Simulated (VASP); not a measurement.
# Cu (P6_3/mmc) in VASP: further runs

The runs below take Cu through elastic constants, equation of state, with PBEsol, revPBE.

Program: VASP 6.6.1. These are calculated values, not measurements. Logs are shortened: lines on timing, memory, paths and dates and some standing lists are left out, and cuts for length are marked.

**1. The cell of the first run**

The structure is hexagonal, space group P6_3/mmc (No. 194). Conventional cell: a = 2.534 Å, b = 2.534 Å, c = 4.113 Å, α = 90.00°, β = 90.00°, γ = 120.00°. Cu (site symmetry -6m2) has 12 Cu at 2.52 to 2.53 Å within 3.3 Å.

This isn't the form of Cu at room conditions, which is fcc.

**2. Elastic constants, PBEsol**

INCAR

```
SYSTEM = Cu
  PREC = Accurate
  ENCUT = 600
  EDIFF = 1E-8
  ISMEAR = -1
  SIGMA = 0.05
  LREAL = .False.
  LASPH = .True.
  NELM = 80
  ALGO = Normal
  ISIF = 3
  LWAVE = .False.
  LCHARG = .False.
  GGA = PS
  NBANDS = 18
  IBRION = 6
  NFREE = 2
  POTIM = 0.015
  NSW = 1
```

KPOINTS

```
Automatic mesh
0
Gamma
  9 9 5
  0 0 0
```

POSCAR

```
Cu
1.0
    2.5340966698      0.0000000000      0.0000000000
   -1.2670483349      2.1945920917      0.0000000000
    0.0000000000      0.0000000000      4.1125710000
Cu
2
Direct
    0.6666666667      0.3333333333      0.7500000000
    0.3333333333      0.6666666667      0.2500000000
```

Potentials or basis: VASP PAW PBE potentials, release 64 (Cu).

Run with:

```console
$ cat potpaw_PBE.64/Cu/POTCAR > POTCAR
$ mpirun -np 1 vasp_std > vasp.out
```

OUTCAR:

```text
SYSTEM = Cu
   PREC = Accurate
   ENCUT = 600
   EDIFF = 1E-8
   ISMEAR = -1
   LREAL = .False.
   LASPH = .True.
   NELM = 80
   ISIF = 3
   GGA = PS
   IBRION = 6
   NFREE = 2
   POTIM = 0.015
   NSW = 1

 ion  position               nearest neighbor table
   1  0.667  0.333  0.750-   2 2.52   2 2.52   2 2.52   2 2.52   2 2.52   2 2.52
   2  0.333  0.667  0.250-   1 2.52   1 2.52   1 2.52   1 2.52   1 2.52   1 2.52

  LATTYP: Found a hexagonal cell.
 ALAT       =     2.5340966698
 C/A-ratio  =     1.6228942838

  Lattice vectors:

 A1 = (   2.5340966698,   0.0000000000,   0.0000000000)
 A2 = (  -1.2670483349,   2.1945920917,   0.0000000000)
 A3 = (   0.0000000000,   0.0000000000,   4.1125710000)

Analysis of symmetry for initial positions (statically):
=====================================================================
 Subroutine PRICEL returns:
 Original cell was already a primitive cell.

 Routine SETGRP: Setting up the symmetry group for a
 hexagonal supercell.

 Subroutine GETGRP returns: Found 24 space group operations
 (whereof 12 operations were pure point group operations)
 out of a pool of 24 trial point group operations.

The static configuration has the point symmetry D_3d.
 The point group associated with its full space group is D_6h.

Analysis of symmetry for dynamics (positions and initial velocities):
=====================================================================
 Subroutine PRICEL returns:
 Original cell was already a primitive cell.

 Routine SETGRP: Setting up the symmetry group for a
 hexagonal supercell.

 Subroutine GETGRP returns: Found 24 space group operations
 (whereof 12 operations were pure point group operations)
 out of a pool of 24 trial point group operations.

The dynamic configuration has the point symmetry D_3d.
 The point group associated with its full space group is D_6h.

 Subroutine INISYM returns: Found 24 space group operations
 (whereof 12 operations are pure point group operations),
 and found     1 'primitive' translations

----------------------------------------------------------------------------------------

                                     Primitive cell

  volume of cell :      22.8713

  direct lattice vectors                    reciprocal lattice vectors
     2.534096670  0.000000000  0.000000000     0.394617937  0.227832772  0.000000000
    -1.267048335  2.194592092  0.000000000     0.000000000  0.455665544  0.000000000
     0.000000000  0.000000000  4.112571000     0.000000000  0.000000000  0.243156896

  length of vectors
     2.534096670  2.534096670  4.112571000     0.455665544  0.455665544  0.243156896

  position of ions in fractional coordinates (direct lattice)
     0.666666667  0.333333333  0.750000000
     0.333333333  0.666666667  0.250000000

  ion indices of the primitive-cell ions
   primitive index   ion index
                 1           1
                 2           2

----------------------------------------------------------------------------------------

[... 113 lines left out ...]
  ext. energy  EPLUGINS =         0.00000000
  ---------------------------------------------------
  free energy    TOTEN  =        -8.63930096 eV

  energy without entropy =       -8.63758850  energy(sigma->0) =       -8.63844473

------------------------ aborting loop because EDIFF is reached ----------------------------------------

  FORCE on cell =-STRESS in cart. coord.  units (eV):
  Direction    XX          YY          ZZ          XY          YZ          ZX
  --------------------------------------------------------------------------------------
  -------------------------------------------------------------------------------------
  Total       -0.3332117     -0.3332117      0.2690106      0.0000000     -0.0000000      0.0000000
  in kB      -23.3421272    -23.3421272     18.8447154      0.0000000     -0.0000000      0.0000000
  external PRESSURE =      -9.2798463 kB  Pullay stress =       0.0000000 kB
[... 89 lines left out ...]
  FREE ENERGIE OF THE ION-ELECTRON SYSTEM (eV)
  ---------------------------------------------------
  free  energy   TOTEN  =        -8.6395456707 eV

  energy  without entropy=       -8.6376163660  energy(sigma->0) =       -8.63858102

[... ionic steps 4 to 14 ...]

--------------------------------------- Ionic step       15  -------------------------------------------

 number of electron      21.9999995 magnetization

------------------------ aborting loop because EDIFF is reached ----------------------------------------
[... 67 lines left out ...]
--------------------------------------- Ionic step       17  -------------------------------------------

 number of electron      21.9999990 magnetization

 Free energy of the ion-electron system (eV)
  ---------------------------------------------------
  ext. energy  EPLUGINS =         0.00000000
  ---------------------------------------------------
  free energy    TOTEN  =        -8.63840425 eV

  energy without entropy =       -8.63669286  energy(sigma->0) =       -8.63754856

 E-fermi :   7.9396     XC(G=0): -13.0956

 val. band max:        7.8439749698   @ k =   0.1111   0.1111   0.2000
 cond. band min:       8.0685950636   @ k =   0.1111  -0.0000   0.0000
 fundamental gap:      0.2246200938
 Fermi energy:         7.9395889130

 k-point     1 :       0.0000    0.0000    0.0000
  band No.  band energies     occupation
      1      -1.8326      2.00000
      2       2.5419      2.00000
      3       4.7065      2.00000
      4       4.7394      2.00000
      5       4.7394      2.00000
      6       4.9633      2.00000
[... 481 lines left out ...]
      5       4.4927      2.00000
      6       4.4927      2.00000
[... 10 lines left out ...]
     17      23.6374      0.00000
     18      23.7601      0.00000

 [... further k-points ...]
[... 5 lines left out ...]
  --------------------------------------------------------------------------------------
  -------------------------------------------------------------------------------------
  Total       -0.3310765     -0.3310765      0.2739018      0.0000000      0.0000000      0.0000000
  in kB      -23.1925548    -23.1925548     19.1873563      0.0000000      0.0000000      0.0000000
  external PRESSURE =      -9.0659178 kB  Pullay stress =       0.0000000 kB
[... 17 lines left out ...]
  FREE ENERGIE OF THE ION-ELECTRON SYSTEM (eV)
  ---------------------------------------------------
  free  energy   TOTEN  =        -8.6384042525 eV

  energy  without entropy=       -8.6366928586  energy(sigma->0) =       -8.63754856

 INTERNAL STRAIN TENSORS FROM STRAINED CELLS
 ============================================

 INTERNAL STRAIN TENSOR FOR ION    1 for displacements in x,y,z  (eV/Angst):
          X           Y           Z          XY          YZ          ZX
  --------------------------------------------------------------------------------
  x    -0.00000    -0.00000     0.00000     1.74621     0.00000    -0.00000
  y     1.73102    -1.72095     0.00000    -0.00004     0.00007    -0.00004
  z    -0.00000     0.00000     0.00000     0.00000     0.00059    -0.00000

 INTERNAL STRAIN TENSORS FROM DISPLACED ATOMS
 ============================================

 INTERNAL STRAIN TENSOR FOR ION    1 for displacements in x,y,z  (eV/Angst):
          X           Y           Z          XY          YZ          ZX
  --------------------------------------------------------------------------------
  x     0.00000     0.00000     0.00000     1.74529     0.00000     0.00000
  y     1.74529    -1.74529     0.00000     0.00000     0.00000     0.00000
  z    -0.00000    -0.00000    -0.00000     0.00000     0.00000     0.00000

 INTERNAL STRAIN TENSOR FOR ION    2 for displacements in x,y,z  (eV/Angst):
          X           Y           Z          XY          YZ          ZX
  --------------------------------------------------------------------------------
  x     0.00000     0.00000     0.00000    -1.74529     0.00000     0.00000
  y    -1.74529     1.74529    -0.00000     0.00000     0.00000     0.00000
  z     0.00000     0.00000     0.00000     0.00000     0.00000     0.00000

 Eigenvectors and eigenvalues of the dynamical matrix
 ----------------------------------------------------

   1 f  =    7.823265 THz    49.155023 2PiTHz  260.956026 cm-1    32.354409 meV
             X         Y         Z           dx          dy          dz
      1.267048  0.731531  3.084428     0.000000   -0.000000    0.707107
     -0.000000  1.463061  1.028143    -0.000000    0.000000   -0.707107
[... 11 lines left out ...]
   4 f  =    0.000000 THz     0.000000 2PiTHz    0.000001 cm-1     0.000000 meV
             X         Y         Z           dx          dy          dz
      1.267048  0.731531  3.084428     0.707107   -0.000000    0.000000
     -0.000000  1.463061  1.028143     0.707107   -0.000000    0.000000

   5 f/i=    0.000000 THz     0.000000 2PiTHz    0.000001 cm-1     0.000000 meV
             X         Y         Z           dx          dy          dz
      1.267048  0.731531  3.084428    -0.000000    0.674773    0.211379
     -0.000000  1.463061  1.028143    -0.000000    0.674773    0.211379

   6 f/i=    0.000000 THz     0.000001 2PiTHz    0.000003 cm-1     0.000000 meV
             X         Y         Z           dx          dy          dz
      1.267048  0.731531  3.084428     0.000000    0.211379   -0.674773
     -0.000000  1.463061  1.028143     0.000000    0.211379   -0.674773

--------------------------------------------------------------------------------------------------------

 ELASTIC MODULI CONTR FROM IONIC RELAXATION (kBar)
 Direction    XX          YY          ZZ          XY          YZ          ZX
 --------------------------------------------------------------------------------
 XX        -130.6596    130.6596     -0.0000      0.0000      0.0000      0.0000
 YY         130.6596   -130.6596      0.0000      0.0000      0.0000      0.0000
 ZZ          -0.0000      0.0000     -0.0000      0.0000      0.0000      0.0000
 XY           0.0000      0.0000      0.0000   -130.6596      0.0000      0.0000
 YZ           0.0000      0.0000      0.0000      0.0000      0.0000      0.0000
 ZX           0.0000      0.0000      0.0000      0.0000      0.0000      0.0000
 --------------------------------------------------------------------------------

 TOTAL ELASTIC MODULI (kBar)
 Direction    XX          YY          ZZ          XY          YZ          ZX
 --------------------------------------------------------------------------------
 XX        2722.6603   1128.0075    877.1861      0.0000     -0.0000      0.0000
 YY        1128.0075   2722.6603    877.1861      0.0000     -0.0000      0.0000
 ZZ         877.1861    877.1861   3209.1619      0.0000     -0.0000     -0.0000
 XY           0.0000      0.0000      0.0000    797.3264      0.0000     -0.0000
 YZ          -0.0000     -0.0000     -0.0000      0.0000    693.1509      0.0000
 ZX           0.0000      0.0000     -0.0000     -0.0000      0.0000    693.1508
 --------------------------------------------------------------------------------
```

Run time: 11 min. Hardware: 1 thread of AMD EPYC 7R43 (Zen 3), shared host; peak memory 0.19 GiB.

What came out:

- Voigt bulk modulus: 159 GPa
- Highest phonon frequency at Γ: 261 cm⁻¹

Phonon frequencies in cm⁻¹ (negative: imaginary):
```
              q point        frequencies
(0.000, 0.000, 0.000)  0 0 0 118 118 261
```

Elastic tensor in Voigt notation (GPa, in the Cartesian axes of the cell as first typed):
```
270 110  87   0   0   0
110 270  87   0   0   0
 87  87 323   0   0   0
  0   0   0  69   0   0
  0   0   0   0  69   0
  0   0   0   0   0  80
```

Clamped-ion elastic tensor (GPa):
```
283  97  87   0   0   0
 97 283  87   0   0   0
 87  87 323   0   0   0
  0   0   0  69   0   0
  0   0   0   0  69   0
  0   0   0   0   0  93
```

Note on the elastic constants: the pressures along x, y and z are −2.3, −2.3 and 1.9 GPa, from the first "in kB" line of OUTCAR. By the convention of its IBRION = 6 tables, VASP leaves the pressure out of the nine constants of the upper-left block (C11, C12, …, C33). The slopes of stress against strain, which give the moduli and decide stability, include it. So each of those nine had the mean of the pressures along its two axes added, and the others, such as C44, are unchanged. For a stress that isn't hydrostatic this is approximate, and the constants may still be off by about 4.2 GPa. That makes C11 270 GPa in place of 272, and the Voigt bulk modulus 159 GPa in place of 160. The table in the OUTCAR excerpt is as VASP printed it.

Caveat: the PAW data sets were made with another functional, which shifts forces and pressure a little.

**3. Equation of state, revPBE**

POSCAR.step1

```
Cu
1.0
    2.4556717206      0.0000000000      0.0000000000
   -1.2278358603      2.1266740934      0.0000000000
    0.0000000000      0.0000000000      3.9852955983
Cu
2
Direct
    0.6666666667      0.3333333333      0.7500000000
    0.3333333333      0.6666666667      0.2500000000
```

POSCAR.step2

```
Cu
1.0
    2.4823658959      0.0000000000      0.0000000000
   -1.2411829479      2.1497919273      0.0000000000
    0.0000000000      0.0000000000      4.0286174227
Cu
2
Direct
    0.6666666667      0.3333333333      0.7500000000
    0.3333333333      0.6666666667      0.2500000000
```

POSCAR.step3

```
Cu
1.0
    2.5084979836      0.0000000000      0.0000000000
   -1.2542489918      2.1724229791      0.0000000000
    0.0000000000      0.0000000000      4.0710270384
Cu
2
Direct
    0.6666666667      0.3333333333      0.7500000000
    0.3333333333      0.6666666667      0.2500000000
```

POSCAR.step4

```
Cu
1.0
    2.5340966698      0.0000000000      0.0000000000
   -1.2670483349      2.1945920917      0.0000000000
    0.0000000000      0.0000000000      4.1125710000
Cu
2
Direct
    0.6666666667      0.3333333333      0.7500000000
    0.3333333333      0.6666666667      0.2500000000
```

POSCAR.step5

```
Cu
1.0
    2.5591883677      0.0000000000      0.0000000000
   -1.2795941838      2.2163221395      0.0000000000
    0.0000000000      0.0000000000      4.1532921730
Cu
2
Direct
    0.6666666667      0.3333333333      0.7500000000
    0.3333333333      0.6666666667      0.2500000000
```

POSCAR.step6

```
Cu
1.0
    2.5837974578      0.0000000000      0.0000000000
   -1.2918987289      2.2376342367      0.0000000000
    0.0000000000      0.0000000000      4.1932301247
Cu
2
Direct
    0.6666666667      0.3333333333      0.7500000000
    0.3333333333      0.6666666667      0.2500000000
```

POSCAR.step7

```
Cu
1.0
    2.6079464973      0.0000000000      0.0000000000
   -1.3039732486      2.2585479184      0.0000000000
    0.0000000000      0.0000000000      4.2324214629
Cu
2
Direct
    0.6666666667      0.3333333333      0.7500000000
    0.3333333333      0.6666666667      0.2500000000
```

INCAR

```
ALGO     = Normal         # electronic algorithm
EDIFF    = 1E-7           # SCF threshold, eV
ENCUT    = 620            # plane-wave cutoff, eV
GGA      = RE             # functional
GGA_COMPAT= F            
ISIF     = 2              # what is computed and relaxed
ISMEAR   = 1              # smearing method
KPAR     = 4            
LASPH    = T              # aspherical terms in the spheres
LCHARG   = F              # write CHGCAR
LREAL    = F              # projectors in reciprocal space
LWAVE    = F              # write WAVECAR
NELM     = 120            # most SCF steps
NSW      = 0              # ionic steps
PREC     = Accurate       # precision mode
SIGMA    = 0.05           # smearing width, eV
```

KPOINTS

```
Automatic mesh
0
Gamma
  20 20 11
  0 0 0
```

Potentials or basis: VASP PAW PBE potentials, release 64 (Cu).

Run with:

```console
$ cat potpaw_PBE.64/Cu/POTCAR > POTCAR
$ cp POSCAR.step1 POSCAR
$ mpirun -np 4 vasp_std > vasp.out
$ cp POSCAR.step2 POSCAR
$ mpirun -np 4 vasp_std > vasp.out
$ cp POSCAR.step3 POSCAR
$ mpirun -np 4 vasp_std > vasp.out
$ cp POSCAR.step4 POSCAR
$ mpirun -np 4 vasp_std > vasp.out
$ cp POSCAR.step5 POSCAR
$ mpirun -np 4 vasp_std > vasp.out
$ cp POSCAR.step6 POSCAR
$ mpirun -np 4 vasp_std > vasp.out
$ cp POSCAR.step7 POSCAR
$ mpirun -np 4 vasp_std > vasp.out
```

OUTCAR:

```text
EDIFF = 1E-7
   ENCUT = 620
   GGA = RE
   ISIF = 2
   ISMEAR = 1
   LASPH = T
   LREAL = F
   NELM = 120
   NSW = 0
   PREC = Accurate

 ion  position               nearest neighbor table
   1  0.667  0.333  0.750-   2 2.60   2 2.60   2 2.60   2 2.60   2 2.60   2 2.60
   2  0.333  0.667  0.250-   1 2.60   1 2.60   1 2.60   1 2.60   1 2.60   1 2.60

  LATTYP: Found a hexagonal cell.
 ALAT       =     2.6079464973
 C/A-ratio  =     1.6228942838

  Lattice vectors:

 A1 = (   2.6079464973,   0.0000000000,   0.0000000000)
 A2 = (  -1.3039732486,   2.2585479184,   0.0000000000)
 A3 = (   0.0000000000,   0.0000000000,   4.2324214629)

Analysis of symmetry for initial positions (statically):
=====================================================================
 Subroutine PRICEL returns:
 Original cell was already a primitive cell.

 Routine SETGRP: Setting up the symmetry group for a
 hexagonal supercell.

 Subroutine GETGRP returns: Found 24 space group operations
 (whereof 12 operations were pure point group operations)
 out of a pool of 24 trial point group operations.
[... 176 lines left out ...]
 fundamental gap:      0.0076972391
 Fermi energy:         6.9795862766

 k-point     1 :       0.0000    0.0000    0.0000
  band No.  band energies     occupation
      1      -1.8914      2.00000
      2       2.2874      2.00000
      3       4.2064      2.00000
      4       4.2472      2.00000
      5       4.2472      2.00000
      6       4.4410      2.00000
      7       4.4410      2.00000
      8       4.6778      2.00000
      9       4.6778      2.00000
     10       5.3778      2.00000
     11       5.3778      2.00000
     12       6.2511      2.00000
     13      10.6463      0.00000
     14      27.8373      0.00000
[... 401 lines left out ...]
      2       3.1195      2.00000
      3       3.3653      2.00000
      4       3.6774      2.00000
      5       4.2062      2.00000
      6       4.2643      2.00000
      7       4.4884      2.00000
      8       4.8727      2.00000
      9       5.1219      2.00000
     10       5.3615      2.00000
     11       5.4618      2.00000
     12      11.0653      0.00000
     13      11.8686      0.00000
     14      15.1647      0.00000
     15      18.9377      0.00000

 [... further k-points ...]
[... 5 lines left out ...]
  --------------------------------------------------------------------------------------
  -------------------------------------------------------------------------------------
  Total       -0.2176673     -0.2176673     -0.1161090     -0.0000000      0.0000000      0.0000000
  in kB      -13.9890051    -13.9890051     -7.4620712     -0.0000000      0.0000000      0.0000000
  external PRESSURE =     -11.8133605 kB  Pullay stress =       0.0000000 kB

 VOLUME and BASIS-vectors are now :
 -----------------------------------------------------------------------------
  energy-cutoff  :      620.00
  volume of cell :       24.93
      direct lattice vectors                 reciprocal lattice vectors
     2.607946497  0.000000000  0.000000000     0.383443449  0.221381179  0.000000000
    -1.303973249  2.258547918  0.000000000     0.000000000  0.442762357  0.000000000
     0.000000000  0.000000000  4.232421463     0.000000000  0.000000000  0.236271366

 POSITION                                       TOTAL-FORCE (eV/Angst)
 -----------------------------------------------------------------------------------
      1.30397      0.75285      3.17432        -0.000000      0.000000     -0.000000
     -0.00000      1.50570      1.05811         0.000000     -0.000000      0.000000
 -----------------------------------------------------------------------------------
    total drift:                               -0.000000      0.000000     -0.000000

  FREE ENERGIE OF THE ION-ELECTRON SYSTEM (eV)
  ---------------------------------------------------
  free  energy   TOTEN  =        -6.6869953532 eV

  energy  without entropy=       -6.6869738430  energy(sigma->0) =       -6.68698818
```

Wall time 1.9 min (4 MPI ranks of Intel Xeon 6975P-C (Granite Rapids), shared host); peak memory 0.22 GiB.

Results:

```yaml
Equilibrium_volume: 12.35 Å³/atom
Bulk_modulus_at_fixed_shape_and_positions: 123 GPa
Pressure_derivative_of_the_bulk_modulus: 5.1
```

Energy against volume, from the lowest point:
```csv
volume (Å³/atom),energy (meV/atom)
10.406,166.80
10.749,105.71
11.093,61.06
11.436,30.18
11.779,10.86
12.122,1.28
12.465,0.00
```

Caveat: the cell was scaled at fixed shape and fractional positions, which overstates the stiffness of a crystal with free parameters, most of all of layers and chains; the PAW data sets were made with another functional, which shifts forces and pressure a little.
